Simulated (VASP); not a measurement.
# B5H9 (I4mm) in VASP: settings compared, part 2 of 2

VASP 6.6.1. The steps go on from the part before.

### Step 3. Electric field gradients, PBEsol

File INCAR:

```
SYSTEM = B5H9
PREC = Accurate ; ENCUT = 520
EDIFF = 1E-8 ; ISMEAR = -1
SIGMA = 0.05 ; LREAL = .FALSE.
LASPH = .TRUE. ; NELM = 100
ALGO = Fast ; ISIF = 2
LWAVE = .FALSE. ; LCHARG = .FALSE.
GGA = PS ; LEFG = .TRUE.
NBANDS = 25
```

File KPOINTS:

```
regular mesh
0
G
  7 7 7
  0 0 0
```

File POSCAR:

```
B5H9
1.0
   -3.6229682900      3.6229682900      2.6550364400
    3.6229682900     -3.6229682900      2.6550364400
    3.6229682900      3.6229682900     -2.6550364400
B H
5 9
Direct
    0.2303706200      0.2303706200      0.0000000000
    0.1933508700      0.0189337500      0.1744171200
    0.8445166300      0.0189337500      0.8255828800
    0.0189337500      0.1933508700      0.1744171200
    0.0189337500      0.8445166300      0.8255828800
    0.4531173700      0.4531173700      0.0000000000
    0.3811923600      0.0446660000      0.3365263600
    0.7081396400      0.0446660000      0.6634736400
    0.0446660000      0.3811923600      0.3365263600
    0.0446660000      0.7081396400      0.6634736400
    0.9812044700      0.7183520300      0.0000000000
    0.7183520300      0.9812044700      0.0000000000
    0.7183520300      0.7183520300      0.7371475600
    0.9812044700      0.9812044700      0.2628524400
```

Potentials or basis: VASP PAW PBE potentials, release 64 (B, H).

Launch:

```console
> cat potpaw_PBE.64/B/POTCAR potpaw_PBE.64/H/POTCAR > POTCAR
> mpirun -np 1 vasp_std > vasp.out
```

OUTCAR:

```text
SYSTEM = B5H9
   PREC = Accurate
   ENCUT = 520
   EDIFF = 1E-8
   ISMEAR = -1
   LREAL = .FALSE.
   LASPH = .TRUE.
   NELM = 100
   ISIF = 2
   GGA = PS

 ion  position               nearest neighbor table
   1  0.230  0.230  0.000-   6 1.18   5 1.69   3 1.69   2 1.69   4 1.69
   2  0.193  0.019  0.174-   7 1.18  11 1.35  14 1.35   1 1.69   5 1.79   4 1.79
   3  0.845  0.019  0.826-   8 1.18  12 1.35  13 1.35   1 1.69   5 1.79   4 1.79
   4  0.019  0.193  0.174-   9 1.18  12 1.35  14 1.35   1 1.69   3 1.79   2 1.79
   5  0.019  0.845  0.826-  10 1.18  11 1.35  13 1.35   1 1.69   3 1.79   2 1.79
   6  0.453  0.453  0.000-   1 1.18
   7  0.381  0.045  0.337-   2 1.18
   8  0.708  0.045  0.663-   3 1.18
   9  0.045  0.381  0.337-   4 1.18
  10  0.045  0.708  0.663-   5 1.18
  11  0.981  0.718  0.000-   2 1.35   5 1.35
  12  0.718  0.981  0.000-   3 1.35   4 1.35
  13  0.718  0.718  0.737-   3 1.35   5 1.35
  14  0.981  0.981  0.263-   2 1.35   4 1.35

  LATTYP: Found a body centered tetragonal cell.
 ALAT       =     7.2459365800
 C/A-ratio  =     0.7328345786

  Lattice vectors:

 A1 = (  -3.6229682900,   3.6229682900,   2.6550364400)
 A2 = (   3.6229682900,  -3.6229682900,   2.6550364400)
 A3 = (   3.6229682900,   3.6229682900,  -2.6550364400)
[... 913 lines left out ...]
   7      -9.915    20.457   -10.542    -0.000     0.000     3.757
   8      -9.914    20.457   -10.543    -0.000    -0.000    -3.758
   9      20.457    -9.915   -10.542    -0.000     3.757     0.000
  10      20.457    -9.914   -10.543    -0.000    -3.758    -0.000
  11      -0.869    -0.869     1.738     5.626     4.450    -4.452
  12      -0.869    -0.869     1.738     5.626    -4.452     4.450
  13      -0.869    -0.869     1.737    -5.627     4.451     4.451
  14      -0.869    -0.869     1.738    -5.627    -4.452    -4.452
---------------------------------------------------------------------

 Electric field gradients after diagonalization (V/A^2)
 (convention: |V_zz| > |V_xx| > |V_yy|)
----------------------------------------------------------------------
 ion       V_xx      V_yy      V_zz     asymmetry (V_yy - V_xx)/ V_zz
----------------------------------------------------------------------
   1       4.239     4.239    -8.477       0.000
   2      15.754     6.353   -22.107       0.425
   3      15.754     6.353   -22.107       0.425
   4      15.754     6.353   -22.107       0.425
   5      15.754     6.353   -22.107       0.425
   6     -10.932   -10.931    21.863       0.000
   7     -10.991    -9.915    20.906       0.051
   8     -10.992    -9.914    20.906       0.052
   9     -10.991    -9.915    20.906       0.051
  10     -10.992    -9.914    20.906       0.052
  11       5.143     4.757    -9.900       0.039
  12       5.143     4.757    -9.900       0.039
  13       5.141     4.759    -9.900       0.039
  14       5.143     4.758    -9.902       0.039
----------------------------------------------------------------------

           NMR quadrupolar parameters

 Cq : quadrupolar parameter    Cq=e*Q*V_zz/h
 eta: asymmetry parameters     (V_yy - V_xx)/ V_zz
 Q  : nuclear electric quadrupole moment in mb (millibarn)
----------------------------------------------------------------------
 ion       Cq(MHz)       eta       Q (mb)
----------------------------------------------------------------------
   1      -0.020       0.000       1.000
   2      -0.053       0.425       1.000
   3      -0.053       0.425       1.000
   4      -0.053       0.425       1.000
   5      -0.053       0.425       1.000
   6       0.053       0.000       1.000
   7       0.051       0.051       1.000
   8       0.051       0.052       1.000
   9       0.051       0.051       1.000
  10       0.051       0.052       1.000
  11      -0.024       0.039       1.000
  12      -0.024       0.039       1.000
  13      -0.024       0.039       1.000
  14      -0.024       0.039       1.000
----------------------------------------------------------------------
```

Run time: 2.5 min. Hardware: 1 thread of Intel Xeon 6975P-C (Granite Rapids), shared host; peak memory 0.36 GiB.

Results:

| Item | Value |
| --- | --- |
| Free energy | -65.1392 eV |
| Pressure | 0.8 GPa |
| Largest force | 0.431 eV/Å |
| Band gap on the k mesh | 5.65 eV (least direct gap 5.84 eV) |
| Largest electric field gradient by atom | B -8.5, -22.1 (each value once); H +21.9, +20.9, -9.9 (each value once) V/Å² |

Forces on the atoms (eV/Å):
```
B    0.000  0.000 -0.152
B    0.000 -0.421  0.090
B    0.000  0.421  0.090
B   -0.421  0.000  0.090
B    0.421  0.000  0.090
H    0.000  0.000  0.298
H    0.000  0.301  0.023
H    0.000 -0.301  0.023
H    0.301  0.000  0.023
H   -0.301  0.000  0.023
H   -0.050  0.050 -0.150
H    0.050 -0.050 -0.150
H   -0.050 -0.050 -0.150
H    0.050  0.050 -0.150
```

Stress tensor (GPa, compression positive):
```
0.62 0.00 0.00
0.00 0.62 0.00
0.00 0.00 1.08
```

Levels at points of the mesh, in eV from the valence-band top:
```csv
k point,band 8,band 9,band 10,band 11,band 12,band 13,band 14,band 15,band 16,band 17
"(0.00, 0.00, 0.00)",-1.71,-1.39,-1.39,-0.19,-0.19,5.65,6.70,6.70,6.96,8.51
```

Electric field gradients, principal values (V/Å²):
```tsv
atom	least	middle	greatest (by size)
1 B	4.239	4.239	-8.477
2 B	6.353	15.754	-22.107
3 B	6.353	15.754	-22.107
4 B	6.353	15.754	-22.107
5 B	6.353	15.754	-22.107
6 H	-10.931	-10.932	21.863
7 H	-9.915	-10.991	20.906
8 H	-9.914	-10.992	20.906
9 H	-9.915	-10.991	20.906
10 H	-9.914	-10.992	20.906
11 H	4.757	5.143	-9.900
12 H	4.757	5.143	-9.900
13 H	4.759	5.141	-9.900
14 H	4.758	5.143	-9.902
```

Caveat: without QUAD_EFG the Cq values of the log hold for a quadrupole moment of 1 mb, not for the nuclei; the PAW data sets were made with another functional, which shifts forces and pressure a little; an odd mesh through Γ misses points on the zone boundary, where band edges can lie.

### Step 4. Electric field gradients, r2SCAN

POSCAR is that of step 3.

File INCAR.step1:

```
PREC = Accurate ; ENCUT = 520
ISMEAR = -1 ; SIGMA = 0.05
LREAL = False ; LASPH = True
NELM = 100 ; NBANDS = 25
GGA = PE ; ALGO = Normal
EDIFF = 1E-4 ; LWAVE = True
LCHARG = False
```

File INCAR.step2:

```
PREC = Accurate ; ENCUT = 520
EDIFF = 1E-8 ; ISMEAR = -1
SIGMA = 0.05 ; LREAL = False
LASPH = True ; NELM = 100
ALGO = Normal ; ISIF = 2
LWAVE = False ; LCHARG = False
METAGGA = R2SCAN ; LMIXTAU = True
LEFG = True ; NBANDS = 25
ISTART = 1
```

File KPOINTS:

```
regular mesh
0
Gamma
  7 7 7
```

Potentials or basis: VASP PAW PBE potentials, release 64 (B, H).

Launch:

```console
> cat potpaw_PBE.64/B/POTCAR potpaw_PBE.64/H/POTCAR > POTCAR
> cp INCAR.step1 INCAR
> mpirun -np 1 vasp_std > vasp.out
> cp INCAR.step2 INCAR
> mpirun -np 1 vasp_std > vasp.out
```

OUTCAR:

```text
PREC = Accurate
   ENCUT = 520
   EDIFF = 1E-8
   ISMEAR = -1
   LREAL = False
   LASPH = True
   NELM = 100
   ISIF = 2
   METAGGA = R2SCAN
   ISTART = 1

 ion  position               nearest neighbor table
   1  0.230  0.230  0.000-   6 1.18   5 1.69   3 1.69   2 1.69   4 1.69
   2  0.193  0.019  0.174-   7 1.18  11 1.35  14 1.35   1 1.69   5 1.79   4 1.79
   3  0.845  0.019  0.826-   8 1.18  12 1.35  13 1.35   1 1.69   5 1.79   4 1.79
   4  0.019  0.193  0.174-   9 1.18  12 1.35  14 1.35   1 1.69   3 1.79   2 1.79
   5  0.019  0.845  0.826-  10 1.18  11 1.35  13 1.35   1 1.69   3 1.79   2 1.79
   6  0.453  0.453  0.000-   1 1.18
   7  0.381  0.045  0.337-   2 1.18
   8  0.708  0.045  0.663-   3 1.18
   9  0.045  0.381  0.337-   4 1.18
  10  0.045  0.708  0.663-   5 1.18
  11  0.981  0.718  0.000-   2 1.35   5 1.35
  12  0.718  0.981  0.000-   3 1.35   4 1.35
  13  0.718  0.718  0.737-   3 1.35   5 1.35
  14  0.981  0.981  0.263-   2 1.35   4 1.35

  LATTYP: Found a body centered tetragonal cell.
 ALAT       =     7.2459365800
 C/A-ratio  =     0.7328345786

  Lattice vectors:

 A1 = (  -3.6229682900,   3.6229682900,   2.6550364400)
 A2 = (   3.6229682900,  -3.6229682900,   2.6550364400)
 A3 = (   3.6229682900,   3.6229682900,  -2.6550364400)

Analysis of symmetry for initial positions (statically):
=====================================================================
 Subroutine PRICEL returns:
 Original cell was already a primitive cell.

 Routine SETGRP: Setting up the symmetry group for a
 body centered tetragonal supercell.

 Subroutine GETGRP returns: Found  8 space group operations
 (whereof  8 operations were pure point group operations)
 out of a pool of 16 trial point group operations.

The static configuration has the point symmetry C_4v.

Analysis of symmetry for dynamics (positions and initial velocities):
=====================================================================
 Subroutine PRICEL returns:
 Original cell was already a primitive cell.

 Routine SETGRP: Setting up the symmetry group for a
 body centered tetragonal supercell.

 Subroutine GETGRP returns: Found  8 space group operations
 (whereof  8 operations were pure point group operations)
 out of a pool of 16 trial point group operations.

The dynamic configuration has the point symmetry C_4v.

 Subroutine INISYM returns: Found  8 space group operations
 (whereof  8 operations are pure point group operations),
 and found     1 'primitive' translations

----------------------------------------------------------------------------------------

                                     Primitive cell

  volume of cell :     139.3990

  direct lattice vectors                    reciprocal lattice vectors
[... 173 lines left out ...]
      6      -7.3947      2.00000
[... 637 lines left out ...]
     23       7.5854      0.00000
     24       8.6607      0.00000

 [... further k-points ...]

 [bands above 24 left out]

------------------------ aborting loop because EDIFF is reached ----------------------------------------

  FORCE on cell =-STRESS in cart. coord.  units (eV):
  Direction    XX          YY          ZZ          XY          YZ          ZX
  --------------------------------------------------------------------------------------
  -------------------------------------------------------------------------------------
  Total       -0.0778303     -0.0778303     -0.1053964      0.0000000      0.0000000      0.0000000
  in kB       -0.8945399     -0.8945399     -1.2113699      0.0000000      0.0000000      0.0000000
  external PRESSURE =      -1.0001499 kB  Pullay stress =       0.0000000 kB

 VOLUME and BASIS-vectors are now :
 -----------------------------------------------------------------------------
  energy-cutoff  :      520.00
  volume of cell :      139.40
      direct lattice vectors                 reciprocal lattice vectors
    -3.622968290  3.622968290  2.655036440     0.000000000  0.138008384  0.188321332
     3.622968290 -3.622968290  2.655036440     0.138008384  0.000000000  0.188321332
     3.622968290  3.622968290 -2.655036440     0.138008384  0.138008384  0.000000000

 POSITION                                       TOTAL-FORCE (eV/Angst)
 -----------------------------------------------------------------------------------
      0.00000      0.00000      1.22328         0.000000     -0.000000     -0.010449
      0.00000      1.26382      0.10054         0.000000     -0.002436      0.008249
      0.00000      5.98212      0.10054         0.000000      0.002436      0.008249
      1.26382      0.00000      0.10054        -0.002436     -0.000000      0.008249
      5.98212      0.00000      0.10054         0.002436     -0.000000      0.008249
      0.00000      0.00000      2.40609         0.000000     -0.000000     -0.000855
      0.00000      2.43845      0.23718         0.000000      0.009851     -0.004775
      0.00000      4.80749      0.23718        -0.000000     -0.009851     -0.004775
      2.43845      0.00000      0.23718         0.009851     -0.000000     -0.004775
      4.80749      0.00000      0.23718        -0.009851     -0.000000     -0.004775
     -0.95231      0.95231      4.51238        -0.004481      0.004481     -0.000648
      0.95231     -0.95231      4.51238         0.004481     -0.004481     -0.000648
      2.67066      2.67066      1.85735        -0.004481     -0.004481     -0.000648
      0.95231      0.95231      4.51238         0.004481      0.004481     -0.000648
 -----------------------------------------------------------------------------------
    total drift:                                0.000000      0.000000     -0.000018

  FREE ENERGIE OF THE ION-ELECTRON SYSTEM (eV)
  ---------------------------------------------------
  free  energy   TOTEN  =       -68.5540695165 eV

  energy  without entropy=      -68.5540695164  energy(sigma->0) =      -68.55406952

 Electric field gradients (V/A^2)
---------------------------------------------------------------------
 ion       V_xx      V_yy      V_zz      V_xy      V_xz      V_yz
---------------------------------------------------------------------
   1       4.201     4.201    -8.402     0.000     0.000     0.000
   2      16.609   -21.214     4.604     0.000     0.000     7.510
   3      16.609   -21.214     4.604     0.000     0.000    -7.510
   4     -21.214    16.609     4.604     0.000     7.510     0.000
   5     -21.214    16.609     4.604     0.000    -7.510     0.000
   6     -10.846   -10.846    21.692    -0.001     0.000     0.000
   7      -9.730    20.174   -10.443    -0.000     0.000     3.710
   8      -9.730    20.174   -10.444    -0.000    -0.000    -3.711
   9      20.174    -9.730   -10.443    -0.000     3.710     0.000
  10      20.174    -9.730   -10.444    -0.000    -3.711    -0.000
  11      -0.760    -0.760     1.520     5.704     4.320    -4.322
  12      -0.760    -0.760     1.520     5.704    -4.322     4.320
  13      -0.760    -0.760     1.520    -5.706     4.320     4.320
  14      -0.760    -0.760     1.520    -5.705    -4.322    -4.322
---------------------------------------------------------------------

 Electric field gradients after diagonalization (V/A^2)
 (convention: |V_zz| > |V_xx| > |V_yy|)
----------------------------------------------------------------------
 ion       V_xx      V_yy      V_zz     asymmetry (V_yy - V_xx)/ V_zz
----------------------------------------------------------------------
   1       4.201     4.201    -8.402       0.000
   2      16.609     6.630   -23.239       0.429
   3      16.609     6.630   -23.239       0.429
   4      16.609     6.630   -23.239       0.429
   5      16.609     6.630   -23.239       0.429
   6     -10.847   -10.846    21.692       0.000
   7     -10.887    -9.730    20.617       0.056
   8     -10.887    -9.730    20.617       0.056
   9     -10.887    -9.730    20.617       0.056
  10     -10.887    -9.730    20.617       0.056
  11       4.944     4.828    -9.771       0.012
  12       4.944     4.828    -9.771       0.012
  13       4.946     4.826    -9.772       0.012
  14       4.945     4.828    -9.773       0.012
----------------------------------------------------------------------

           NMR quadrupolar parameters

 Cq : quadrupolar parameter    Cq=e*Q*V_zz/h
 eta: asymmetry parameters     (V_yy - V_xx)/ V_zz
 Q  : nuclear electric quadrupole moment in mb (millibarn)
----------------------------------------------------------------------
 ion       Cq(MHz)       eta       Q (mb)
----------------------------------------------------------------------
   1      -0.020       0.000       1.000
   2      -0.056       0.429       1.000
   3      -0.056       0.429       1.000
   4      -0.056       0.429       1.000
   5      -0.056       0.429       1.000
   6       0.052       0.000       1.000
   7       0.050       0.056       1.000
   8       0.050       0.056       1.000
   9       0.050       0.056       1.000
  10       0.050       0.056       1.000
  11      -0.024       0.012       1.000
  12      -0.024       0.012       1.000
  13      -0.024       0.012       1.000
  14      -0.024       0.012       1.000
----------------------------------------------------------------------
```

Wall time 8.2 min (1 thread of Intel Xeon 6975P-C (Granite Rapids), shared host); peak memory 0.4 GiB.

What came out:

| Property | Result |
| --- | --- |
| Free energy | -68.5541 eV |
| Pressure | -0.1 GPa |
| Largest force | 0.011 eV/Å |
| Band gap on the k mesh | 6.13 eV (least direct gap 6.32 eV) |
| Largest electric field gradient by atom | B -8.4, -23.2 (each value once); H +21.7, +20.6, -9.8 (each value once) V/Å² |

Forces in eV/Å, atoms in the order of the input:
```
B    0.000  0.000 -0.010
B    0.000 -0.002  0.008
B    0.000  0.002  0.008
B   -0.002  0.000  0.008
B    0.002  0.000  0.008
H    0.000  0.000 -0.001
H    0.000  0.010 -0.005
H    0.000 -0.010 -0.005
H    0.010  0.000 -0.005
H   -0.010  0.000 -0.005
H   -0.004  0.004 -0.001
H    0.004 -0.004 -0.001
H   -0.004 -0.004 -0.001
H    0.004  0.004 -0.001
```

Electric field gradients, principal values (V/Å²):
```tsv
atom	least	middle	greatest (by size)
1 B	4.201	4.201	-8.402
2 B	6.630	16.609	-23.239
3 B	6.630	16.609	-23.239
4 B	6.630	16.609	-23.239
5 B	6.630	16.609	-23.239
6 H	-10.846	-10.847	21.692
7 H	-9.730	-10.887	20.617
8 H	-9.730	-10.887	20.617
9 H	-9.730	-10.887	20.617
10 H	-9.730	-10.887	20.617
11 H	4.828	4.944	-9.771
12 H	4.828	4.944	-9.771
13 H	4.826	4.946	-9.772
14 H	4.828	4.945	-9.773
```

Caveat: without QUAD_EFG the Cq values of the log hold for a quadrupole moment of 1 mb, not for the nuclei; the PAW data sets were made with another functional, which shifts forces and pressure a little; an odd mesh through Γ misses points on the zone boundary, where band edges can lie.

### Step 5. Overview

| level | gap on the mesh (eV) | pressure (GPa) | largest force (eV/Å) |
| --- | --- | --- | --- |
| PBE | 5.72 | 1.0 | 0.17 |
| PBEsol | 5.65 | 0.8 | 0.43 |
| r2SCAN | 6.13 | -0.1 | 0.01 |

Alike in all rows: task electric field gradients; potentials or basis VASP PAW PBE potentials, release 64 (B, H); no spin polarisation; cell as given; k mesh 7 × 7 × 7; cutoff (eV) 520; smearing fermi-dirac 0.05 eV.

On the cell as given the gap runs from 5.65 eV (PBEsol) to 6.13 eV (r2SCAN). The pressure there spans -0.1 GPa (r2SCAN) to 1.0 GPa (PBE); a positive pressure means that this level wants a larger cell, a negative one a smaller.

Caveats: an odd mesh through Γ misses points on the zone boundary, where band edges can lie; the PAW data sets were made with another functional, which shifts forces and pressure a little (at least some runs).

Absolute energies hang on the potentials; compare differences alone.
